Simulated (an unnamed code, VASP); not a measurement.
# Ga2Sb in VASP and in the unnamed code

```xyz
3
Lattice="4.8781 0.0000 0.0000 -2.4391 4.2246 0.0000 0.0000 0.0000 3.2948" Properties=species:S:1:pos:R:3 pbc="T T T"
Sb    0.0000    0.0000    0.0000
Ga    0.0000    2.8164    1.6474
Ga    2.4391    1.4082    1.6474
```

Alike in both runs: functional PBE; k mesh 12 × 12 × 10; occupations gaussian, width 0.1 eV; no spin polarisation.

The unnamed code relaxed the structure, and its values are those at the end. VASP's run is a single point on that final structure, the one shown.

```csv
,VASP,unnamed code
version,VASP 6.6.1,unnamed code
potentials or method,"VASP PAW PBE potentials, release 64 (Sb, Ga_d), cutoff 520 eV","scalar-relativistic, plane waves, PAW"
valence electrons in the cell,31,41
```

|  | VASP | unnamed code | unnamed code less VASP |
| --- | --- | --- | --- |
| gap on the k mesh at the Fermi level (eV) | none | none | - |
| pressure (GPa) | 0.0 | 0.0 | -0.01 |

A gap of «none» marks a metal or a gap that the smearing closes. With one functional, cell and mesh, what is left measures potentials, basis and numerics. VASP's potentials hold 31 valence electrons a cell and the unnamed code's 41, so a difference there can come from the potentials and not from the codes.

Spin-orbit coupling is off throughout.

Run times:

- unnamed code: 185 s of wall time on 1 thread (processor not recorded), started by `dft run input.yaml --threads 1 --pin off --max-ram 1331MiB --backend cpu --events-out ev --progress --plain --runs-dir out`.

Each time is that of a single run on a shared host, so it is rough. The unnamed code's time covers its whole relaxation, of 13 steps. The unnamed code was a development build.
